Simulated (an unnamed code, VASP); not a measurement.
One calculation of BaZr2O5, two programs

The input INCAR:

```
PREC = Accurate ; ENCUT = 600
EDIFF = 1E-7 ; ISMEAR = 0
SIGMA = 0.15 ; LREAL = F
LASPH = T ; NELM = 80
ALGO = Normal ; ISIF = 3
LWAVE = F ; LCHARG = F
GGA = PE ; IBRION = 2
NSW = 36 ; EDIFFG = -0.08
```

Contents of KPOINTS:

```
Automatic mesh
0
Gamma
  3 3 3
```

The input POSCAR:

```
BaZr2O5
1.0
    2.1000000000     -6.2500000000      0.0000000000
    2.1000000000      6.2500000000      0.0000000000
    0.0000000000      0.0000000000      4.2000000000
Ba Zr O
1 2 5
Direct
    0.5000000000      0.5000000000      0.5000000000
    0.1680000000      0.8320000000      0.0000000000
    0.8320000000      0.1680000000      0.0000000000
    0.0000000000      0.0000000000      0.0000000000
    0.1700000000      0.8300000000      0.5000000000
    0.8300000000      0.1700000000      0.5000000000
    0.6550000000      0.3450000000      0.0000000000
    0.3450000000      0.6550000000      0.0000000000
```

Input for the unnamed code:

```yaml
crystal:
  lattice:
    - [2.1, -6.25, 0.0]
    - [2.1, 6.25, 0.0]
    - [0.0, 0.0, 4.2]
  atoms:
    - { symbol: Ba, position: [0.5, 0.5, 0.5] }
    - { symbol: Zr, position: [0.168, 0.832, 0.0] }
    - { symbol: Zr, position: [0.832, 0.168, 0.0] }
    - { symbol: O, position: [0.0, 0.0, 0.0] }
    - { symbol: O, position: [0.17, 0.83, 0.5] }
    - { symbol: O, position: [0.83, 0.17, 0.5] }
    - { symbol: O, position: [0.655, 0.345, 0.0] }
    - { symbol: O, position: [0.345, 0.655, 0.0] }
basis:
  ecutwfc: 420
kpoints:
  mp_grid: { grid: [3, 3, 3] }
hamiltonian:
  xc: pbe
scf:
  occupations: { method: gaussian, width: 0.15 }
  lower_state_search: "off"
output:
  forces: true
  stress: true
  eigenvalues: true
relax:
  adjacent_minimum: "off"
  f_tol: 0.08
  max_steps: 16
  cell: { stress_tol: 0.8 }
```

Alike in both runs: task relaxation of cell and atoms; functional PBE; k mesh 3 × 3 × 3; occupations gaussian, width 0.15 eV; no spin polarisation.

```csv
,VASP,unnamed code
version,VASP 6.6.1,unnamed code
potentials or method,"VASP PAW PBE potentials, release 64 (Ba_sv, Zr_sv, O)","scalar-relativistic, plane waves, PAW"
plane-wave cutoff (eV),600,420
valence electrons in the cell,64,64
```

|  | VASP | unnamed code | unnamed code less VASP |
| --- | --- | --- | --- |
| gap on the k mesh at the Fermi level, each at its own relaxed structure (eV) | 2.99 | 2.99 | -0.001 |
| relaxed volume (Å³/atom) | 14.71 | 14.63 | -0.085 |
| relaxed length of the cell vector where the two differ most in proportion (Å) | 7.103 | 7.068 | -0.0350 |

The k mesh is coarse, so the values compare programs but aren't converged. Neither program's run includes spin-orbit coupling.

Run times:

|  | unnamed code | VASP |
| --- | --- | --- |
| wall time | 36 s | not given |
| run on | 1 thread | 1 core |
| processor | Arm Neoverse V2 | Intel Xeon 8259CL |
| launch command | `dft run input.yaml --threads 1 --pin off --max-ram 2560MiB --backend cpu --events-out ev --progress --plain --runs-dir out` | `mpirun -np 1 vasp_std > vasp.out` |

Each run was timed once on a shared host, so it is rough. The unnamed code's time covers its whole relaxation, of 10 steps. The unnamed code was a development build.
